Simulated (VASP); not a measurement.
A run of VASP 6.6.1:

INCAR

```
PREC = Accurate
ENCUT = 520
EDIFF = 1E-6
ISMEAR = -1
SIGMA = 0.1
LREAL = F
LASPH = T
NELM = 150
ALGO = Normal
ISIF = 2
LWAVE = F
LCHARG = F
ISPIN = 2
MAGMOM = 0 1 1.1 1 0
LORBIT = 11
LMAXMIX = 4
GGA = PE
NBANDS = 34
```

The input KPOINTS:

```
Automatic mesh
0
Gamma
  5 5 5
  0 0.5 0.5
```

Contents of POSCAR:

```
GaCo3N
1.0
    3.7192670000      0.0066860000      0.0172280000
    0.0066860000      3.7094810000     -0.0018780000
    0.0172280000     -0.0018780000      3.7269410000
Ga Co N
1 3 1
Direct
    0.0442720000      0.9996310000      0.9947160000
    0.9817100000      0.5382140000      0.5218020000
    0.5064820000      0.0069210000      0.5436760000
    0.4907790000      0.4874870000      0.9375420000
    0.4806250000      0.5049420000      0.4751460000
```

Potentials or basis: VASP PAW PBE potentials, release 64 (Ga_d, Co, N).

Launch:

```bash
$ cat potpaw_PBE.64/Ga_d/POTCAR potpaw_PBE.64/Co/POTCAR potpaw_PBE.64/N/POTCAR > POTCAR
$ mpirun -np 1 vasp_std > vasp.out
```

Hardware: 1 thread of Intel(R) Xeon(R) Platinum 8559C (Emerald Rapids) (shared host).

Task: How long does it take, and how much memory?

Result: Run time: 2.5 min on 1 thread of Intel(R) Xeon(R) Platinum 8559C (Emerald Rapids), on a shared host, peak memory 0.29 GiB. Counts: scf iterations 21, k points 63.
